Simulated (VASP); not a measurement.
A run of VASP 6.6.1:

File INCAR:

```
ALGO     = Normal         # electronic algorithm
EDIFF    = 1E-6           # SCF threshold, eV
ENCUT    = 600            # plane-wave cutoff, eV
GGA      = PS             # functional
GGA_COMPAT= F            
ISIF     = 2              # what is computed and relaxed
ISMEAR   = -1             # smearing method
LASPH    = T              # aspherical terms in the spheres
LCHARG   = F              # write CHGCAR
LREAL    = F              # projectors in reciprocal space
LWAVE    = F              # write WAVECAR
NBANDS   = 23             # bands
NELM     = 120            # most SCF steps
PREC     = Accurate       # precision mode
SIGMA    = 0.1            # smearing width, eV
```

File KPOINTS:

```
k-points
0
Gamma
  6 6 6
```

The input POSCAR:

```
Cu2Ni
1.0
    0.0000000000      2.6155270000      2.6155270000
    2.6155270000      0.0000000000      2.6155270000
    2.6155270000      2.6155270000      0.0000000000
Ni Cu
1 2
Direct
    0.0000000000      0.0000000000      0.0000000000
    0.2500000000      0.2500000000      0.2500000000
    0.7500000000      0.7500000000      0.7500000000
```

Potentials or basis: VASP PAW PBE potentials, release 64 (Ni, Cu).

Launch:

```bash
$ cat potpaw_PBE.64/Ni/POTCAR potpaw_PBE.64/Cu/POTCAR > POTCAR
$ mpirun -np 1 vasp_std > vasp.out
```

Hardware: 1 thread of Intel Xeon 8481C, with other jobs on the host.

Problem. Estimate the wall time of this run.

Solution. Run time: 16 s on 1 thread of Intel Xeon 8481C, with other jobs on the host, peak memory 0.17 GiB. Counts: scf iterations 15, k points 16.
